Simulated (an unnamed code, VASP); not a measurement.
# Si3N4: VASP beside the unnamed code

```
CELL_PARAMETERS angstrom
7.60200 0.00000 0.00000
-3.80100 6.58353 0.00000
0.00000 0.00000 2.90600
ATOMIC_POSITIONS crystal
Si 0.76847 0.17453 0.25000
Si 0.59394 0.76847 0.75000
Si 0.82547 0.59394 0.25000
Si 0.23153 0.82547 0.75000
Si 0.40606 0.23153 0.25000
Si 0.17453 0.40606 0.75000
N 0.03054 0.33023 0.24590
N 0.70031 0.03054 0.74590
N 0.66977 0.70031 0.24590
N 0.96946 0.66977 0.74590
N 0.29969 0.96946 0.24590
N 0.33023 0.29969 0.74590
N 0.66667 0.33333 0.25020
N 0.33333 0.66667 0.75020
```

Alike in both runs: task electric field gradients; functional PBE; k mesh 4 × 4 × 10; occupations fermi-dirac, width 0.02 eV; no spin polarisation.

```csv
,VASP,unnamed code
version,VASP 6.6.1,unnamed code
potentials or method,"VASP PAW PBE potentials, release 64 (Si, N)","plane-wave PAW, scalar-relativistic"
plane-wave cutoff (eV),520,420
valence electrons in the cell,64,64
```

VASP gave:

```
gap on the k mesh at the Fermi level (eV)                     : 4.32
pressure (GPa)                                                : 5.5
traceless stress, the component that is largest in VASP (GPa) : 0.06
rms of the force components (eV/Å)                            : 0.161
size of Vzz on the site where it differs most (V/Å²)          : 46.2
```

Question: Estimate the unnamed code's values.

Answer: gap on the k mesh at the Fermi level (eV): 4.34; pressure (GPa): 5.8; traceless stress, the component that is largest in VASP (GPa): 0.09; rms of the force components (eV/Å): 0.160; size of Vzz on the site where it differs most (V/Å²): 51.0.

Atom by atom the forces differ by 0.002 eV/Å (rms over components). The functional is the same, so the differences come from potentials, cutoffs and numerics.

Cost of the runs:

|  | VASP | unnamed code |
| --- | --- | --- |
| wall time | not given | 18 s |
| run on | 1 core | 1 thread |
| processor | Intel Xeon Platinum 8259CL (Skylake/Cascade Lake) | Intel Xeon Platinum 8259CL (Skylake/Cascade Lake) |
| launch command | `mpirun -np 1 vasp_std > vasp.out` | `dft run input.yaml --threads 1 --pin off --max-ram 3072MiB --backend cpu --events-out ev --progress --plain --runs-dir out` |

Each run was timed once on a host shared with other jobs, which can slow it. A time includes anything else that the run computed. The unnamed code was a development build.
